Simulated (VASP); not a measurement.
# MgO (Fm-3m) in VASP: single point with r2SCAN

Aim: the single point of MgO with r2SCAN.

All numbers are computed with VASP 6.6.1; they aren't measurements. Logs are shortened: lines on timing, memory, paths and dates and some standing lists are left out, and cuts for length are marked.

**Measured values to compare with.**

From “Electronic structure of alkaline earth and post-transition metal oxides”, 2009, arxiv:0908.1581, for a bulk crystal of MgO: band gap 7.83 eV.

How close the calculation comes is told below.

### Step 1. The cell of the first run

It takes space group Fm-3m (No. 225, cubic). The conventional cell has a = 4.217 Å, b = 4.217 Å, c = 4.217 Å, α = 90.00°, β = 90.00°, γ = 90.00°. Within 2.8 Å of Mg (site symmetry m-3m) lie 6 O at 2.11 Å. Within 2.8 Å of O (site symmetry m-3m) lie 6 Mg at 2.11 Å.

### Step 2. Single point, r2SCAN

File POSCAR:

```
MgO
1.0
    2.9818690000      0.0000000000      0.0000000000
    1.4909345000      2.5823743048      0.0000000000
    1.4909345000      0.8607914349      2.4346858433
Mg O
1 1
Direct
    0.0000000000      0.0000000000      0.0000000000
    0.5000000000      0.5000000000      0.5000000000
```

File INCAR.step1:

```
ALGO = Normal
EDIFF = 1E-5
ENCUT = 920
GGA = PE
GGA_COMPAT = F
ISMEAR = 0
LASPH = T
LCHARG = F
LREAL = F
LWAVE = T
NBANDS = 15
NELM = 120
PREC = Accurate
SIGMA = 0.01
```

File INCAR.step2:

```
ALGO = Normal
EDIFF = 1E-6
ENCUT = 920
GGA_COMPAT = F
ISIF = 2
ISMEAR = 0
ISTART = 1
LASPH = T
LCHARG = T
LELF = T
LMIXTAU = T
LREAL = F
LVHAR = T
LWAVE = F
METAGGA = R2SCAN
NBANDS = 15
NELM = 120
PREC = Accurate
SIGMA = 0.01
```

File KPOINTS:

```
k-points
0
Gamma
  9 9 9
```

Potentials or basis: VASP PAW PBE potentials, release 64 (Mg_sv, O).

On the command line:

```
> cat potpaw_PBE.64/Mg_sv/POTCAR potpaw_PBE.64/O/POTCAR > POTCAR
> cp INCAR.step1 INCAR
> mpirun -np 1 vasp_std > vasp.out
> cp INCAR.step2 INCAR
> mpirun -np 1 vasp_std > vasp.out
```

OUTCAR:

```text
EDIFF = 1E-6
   ENCUT = 920
   ISIF = 2
   ISMEAR = 0
   ISTART = 1
   LASPH = T
   LREAL = F
   METAGGA = R2SCAN
   NELM = 120
   PREC = Accurate

 ion  position               nearest neighbor table
   1  0.000  0.000  0.000-   2 2.11   2 2.11   2 2.11   2 2.11   2 2.11   2 2.11
   2  0.500  0.500  0.500-   1 2.11   1 2.11   1 2.11   1 2.11   1 2.11   1 2.11

  LATTYP: Found a face centered cubic cell.
 ALAT       =     4.2169995811

  Lattice vectors:

 A1 = (   2.9818690000,   0.0000000000,   0.0000000000)
 A2 = (   1.4909345000,   2.5823743048,   0.0000000000)
 A3 = (   1.4909345000,   0.8607914349,   2.4346858433)

Analysis of symmetry for initial positions (statically):
=====================================================================
 Subroutine PRICEL returns:
 Original cell was already a primitive cell.

 Routine SETGRP: Setting up the symmetry group for a
 face centered cubic supercell.

 Subroutine GETGRP returns: Found 48 space group operations
 (whereof 48 operations were pure point group operations)
 out of a pool of 48 trial point group operations.

The static configuration has the point symmetry O_h .

Analysis of symmetry for dynamics (positions and initial velocities):
=====================================================================
 Subroutine PRICEL returns:
 Original cell was already a primitive cell.

 Routine SETGRP: Setting up the symmetry group for a
 face centered cubic supercell.

 Subroutine GETGRP returns: Found 48 space group operations
 (whereof 48 operations were pure point group operations)
 out of a pool of 48 trial point group operations.

The dynamic configuration has the point symmetry O_h .

 Subroutine INISYM returns: Found 48 space group operations
 (whereof 48 operations are pure point group operations),
 and found     1 'primitive' translations

----------------------------------------------------------------------------------------

                                     Primitive cell

  volume of cell :      18.7478

  direct lattice vectors                    reciprocal lattice vectors
     2.981869000  0.000000000  0.000000000     0.335360138 -0.193620266 -0.136910203
     1.490934500  2.582374305  0.000000000     0.000000000  0.387240532 -0.136910203
     1.490934500  0.860791435  2.434685843     0.000000000  0.000000000  0.410730609

  length of vectors
     2.981869000  2.981869000  2.981869000     0.410730609  0.410730609  0.410730609

  position of ions in fractional coordinates (direct lattice)
     0.000000000  0.000000000  0.000000000
     0.500000000  0.500000000  0.500000000

  ion indices of the primitive-cell ions
   primitive index   ion index
                 1           1
                 2           2

----------------------------------------------------------------------------------------

 KPOINTS: k-points

Automatic generation of k-mesh.
 Grid dimensions read from file:
 generate k-points for:    9    9    9

 Generating k-lattice:

  Cartesian coordinates                     Fractional coordinates (reciprocal lattice)
     0.037262238 -0.021513363 -0.015212245     0.111111111  0.000000000  0.000000000
     0.000000000  0.043026726 -0.015212245     0.000000000  0.111111111 -0.000000000
     0.000000000  0.000000000  0.045636734     0.000000000  0.000000000  0.111111111

  Length of vectors
     0.045636734  0.045636734  0.045636734

  Shift w.r.t. Gamma in fractional coordinates (k-lattice)
     0.000000000  0.000000000  0.000000000

 Subroutine IBZKPT returns following result:
 ===========================================

 Found     35 irreducible k-points:

 Following reciprocal coordinates:
            Coordinates               Weight
  0.000000  0.000000  0.000000      1.000000
  0.111111  0.000000  0.000000      8.000000
  0.222222 -0.000000  0.000000      8.000000
  0.333333 -0.000000  0.000000      8.000000
  0.444444 -0.000000  0.000000      8.000000
  0.111111  0.111111  0.000000      6.000000
[... 16 lines left out ...]
 -0.333333  0.333333 -0.000000     12.000000
  0.444444  0.444444  0.000000      6.000000
 [... further k-points ...]
   k-points           NKPTS =     35   k-points in BZ     NKDIM =     35   number of bands    NBANDS=     15
   number of dos      NEDOS =    301   number of ions     NIONS =      2
   total plane-waves  NPLWV =  27000
   dimension x,y,z NGX =    30 NGY =   30 NGZ =   30
   dimension x,y,z NGXF=    60 NGYF=   60 NGZF=   60
   ions per type =               1   1
   NGX,Y,Z   is equivalent  to a cutoff of  16.73, 16.73, 16.73 a.u.
   NGXF,Y,Z  is equivalent  to a cutoff of  33.45, 33.45, 33.45 a.u.
 SYSTEM =  unknown system
   PREC   = accura    normal or accurate (medium, high low for compatibility)
   ISTART =      1    job   : 0-new  1-cont  2-samecut
   ICHARG =      0    charge: 1-file 2-atom 10-const
   ISPIN  =      1    spin polarized calculation?
   LNONCOLLINEAR =      F non collinear calculations
   LSORBIT =      F    spin-orbit coupling
   LASPH  =      T    aspherical Exc in radial PAW
   ENCUT  =  920.0 eV  67.62 Ry    8.22 a.u.   7.37  7.37  7.37*2*pi/ulx,y,z
   NELM   =    120;   NELMIN=  2; NELMDL=  0     # of ELM steps
   EDIFF  = 0.1E-05   stopping-criterion for ELM
   LREAL  =      F    real-space projection
   EDIFFG = 0.1E-04   stopping-criterion for IOM
   NSW    =      0    number of steps for IOM
   IBRION =     -1    ionic relax: 0-MD 1-quasi-New 2-CG
   NFREE  =      0    steps in history (QN), initial steepest desc. (CG)
   ISIF   =      2    stress and relaxation
   ISYM   =      2    0-nonsym 1-usesym 2-fastsym
   POTIM  = 0.5000    time-step for ionic-motion
   TEBEG  =    0.0;   TEEND  =   0.0 temperature during run
   PSTRESS=    0.0 pullay stress
   NELECT =      16.0000    total number of electrons
   NUPDOWN=      -1.0000    fix difference up-down
   EMIN   =  10.00;   EMAX   =-10.00  energy-range for DOS
   EFERMI =   0.00;   METHOD = LEGACY
   ISMEAR =     0;   SIGMA  =   0.01  broadening in eV -4-tet -1-fermi 0-gaus
   EFERMI_NEDOS =   21; number of points for ismear=-14 and -15
   IALGO  =     38    algorithm
   IMIX   =      4    mixing-type and parameters
     AMIX     =   0.40;   BMIX     =  1.00
     AMIX_MAG =   1.60;   BMIX_MAG =  1.00
  volume/ion in A,a.u.               =       9.37        63.26
  Fermi-wavevector in a.u.,A,eV,Ry     =   1.552856  2.934473 32.808581  2.411363
  Thomas-Fermi vector in A             =   2.657171
   LORBIT       =      0    0 simple, 1 ext, 2 COOP (PROOUT), +10 PAW based schemes
   METAGGA = R2SCAN    functional components
   LHFCALC =     F    Hartree Fock is set to
   AEXX    =    0.0000 exact exchange contribution
   IVDW    =     0    specifies the selected vdW correction
   LEPSILON=     F    determine dielectric tensor
   LRPA    =     F    only Hartree local field effects (RPA)
 non-spin polarized calculation
 Gauss-broadening in eV      SIGMA  =   0.01
  energy-cutoff  :      920.00
  volume of cell :       18.75
 maximum number of plane-waves:      1243
 NGX is ok and might be reduce to    30

 number of electron      15.9999997 magnetization

 Free energy of the ion-electron system (eV)
  ---------------------------------------------------
  ext. energy  EPLUGINS =         0.00000000
  ---------------------------------------------------
  free energy    TOTEN  =       -16.15467484 eV

  energy without entropy =      -16.15467484  energy(sigma->0) =      -16.15467484

 E-fermi :   2.6695     XC(G=0): -12.0217

 val. band max:        2.4810249378   @ k =   0.0000   0.0000   0.0000
 cond. band min:       8.0912036917   @ k =   0.0000   0.0000   0.0000
 fundamental gap:      5.6101787538
 Fermi energy:         2.6694644553

 k-point     1 :       0.0000    0.0000    0.0000
  band No.  band energies     occupation
      1     -72.5039      2.00000
      2     -37.5905      2.00000
      3     -37.5905      2.00000
      4     -37.5905      2.00000
      5     -15.6885      2.00000
      6       2.4810      2.00000
      7       2.4810      2.00000
      8       2.4810      2.00000
      9       8.0912      0.00000
     10      19.3222      0.00000
     11      19.3222      0.00000
     12      19.3222      0.00000
     13      23.4175      0.00000
     14      25.2472      0.00000
     15      25.2472      0.00000

 k-point     2 :       0.1111    0.0000    0.0000
  band No.  band energies     occupation
      1     -72.5028      2.00000
      2     -37.6004      2.00000
      3     -37.5915      2.00000
      4     -37.5915      2.00000
      5     -15.5582      2.00000
      6       1.7293      2.00000
      7       2.3965      2.00000
      8       2.3965      2.00000
      9       8.8272      0.00000
     10      17.8813      0.00000
     11      19.6290      0.00000
     12      19.6290      0.00000
     13      24.4435      0.00000
     14      24.4435      0.00000
     15      25.3834      0.00000

 k-point     3 :       0.2222   -0.0000    0.0000
  band No.  band energies     occupation
      1     -72.5004      2.00000
      2     -37.6254      2.00000
      3     -37.5939      2.00000
      4     -37.5938      2.00000
      5     -15.2105      2.00000
      6       0.2400      2.00000
      7       2.1904      2.00000
      8       2.1904      2.00000
      9      10.1746      0.00000
     10      16.3318      0.00000
     11      20.1844      0.00000
     12      20.1844      0.00000
     13      23.8445      0.00000
     14      23.8445      0.00000
     15      26.1918      0.00000
[... 343 lines left out ...]
 k-point    23 :      -0.3333    0.3333   -0.0000
  band No.  band energies     occupation
      1     -72.4937      2.00000
      2     -37.6448      2.00000
      3     -37.6398      2.00000
      4     -37.6069      2.00000
      5     -14.2213      2.00000
      6      -0.7134      2.00000
      7      -0.5613      2.00000
      8       1.4656      2.00000
      9      13.7615      0.00000
     10      15.7727      0.00000
     11      16.2284      0.00000
     12      21.5770      0.00000
     13      22.5396      0.00000
     14      26.9461      0.00000
     15      31.6906      0.00000

 k-point    24 :       0.4444    0.4444    0.0000
  band No.  band energies     occupation
      1     -72.4934      2.00000
      2     -37.6582      2.00000
      3     -37.6172      2.00000
      4     -37.6172      2.00000
      5     -14.2568      2.00000
      6      -1.5064      2.00000
      7       1.1553      2.00000
      8       1.1553      2.00000
      9      12.6233      0.00000
     10      13.5603      0.00000
     11      16.7721      0.00000
     12      22.7800      0.00000
     13      22.7800      0.00000
     14      29.4038      0.00000
     15      30.4266      0.00000

 [... further k-points ...]

------------------------ aborting loop because EDIFF is reached ----------------------------------------

  FORCE on cell =-STRESS in cart. coord.  units (eV):
  Direction    XX          YY          ZZ          XY          YZ          ZX
  --------------------------------------------------------------------------------------
  -------------------------------------------------------------------------------------
  Total       -0.1144248     -0.1144248     -0.1144248      0.0000000      0.0000000     -0.0000000
  in kB       -9.7786798     -9.7786798     -9.7786798      0.0000000      0.0000000     -0.0000000
  external PRESSURE =      -9.7786798 kB  Pullay stress =       0.0000000 kB

 VOLUME and BASIS-vectors are now :
 -----------------------------------------------------------------------------
  energy-cutoff  :      920.00
  volume of cell :       18.75
      direct lattice vectors                 reciprocal lattice vectors
     2.981869000  0.000000000  0.000000000     0.335360138 -0.193620266 -0.136910203
     1.490934500  2.582374305  0.000000000     0.000000000  0.387240532 -0.136910203
     1.490934500  0.860791435  2.434685843     0.000000000  0.000000000  0.410730609

 POSITION                                       TOTAL-FORCE (eV/Angst)
 -----------------------------------------------------------------------------------
      0.00000      0.00000      0.00000        -0.000000      0.000000      0.000000
      2.98187      1.72158      1.21734         0.000000     -0.000000      0.000000
 -----------------------------------------------------------------------------------
    total drift:                                0.000000      0.000000     -0.000000

  FREE ENERGIE OF THE ION-ELECTRON SYSTEM (eV)
  ---------------------------------------------------
  free  energy   TOTEN  =       -16.1546748417 eV

  energy  without entropy=      -16.1546748417  energy(sigma->0) =      -16.15467484
```

Wall time 60 s (1 thread of AMD EPYC 9R45 (Zen 5), shared host); peak memory 0.15 GiB.

What came out:

```yaml
Free_energy: -16.1547 eV
Pressure: -1.0 GPa
Band_gap_on_the_k_mesh: 5.61 eV
```

Caveat: the PAW data sets were made with another functional, which shifts forces and pressure a little.

### Step 3. Against experiment

Step 2. Measured gap of MgO: 7.83 eV (quoted in “Electronic structure of alkaline earth and post-transition metal oxides”, 2009, arxiv:0908.1581). This calculation gives 5.61 eV (-2.22 eV). The value is that of r2SCAN, without temperature or zero-point motion.
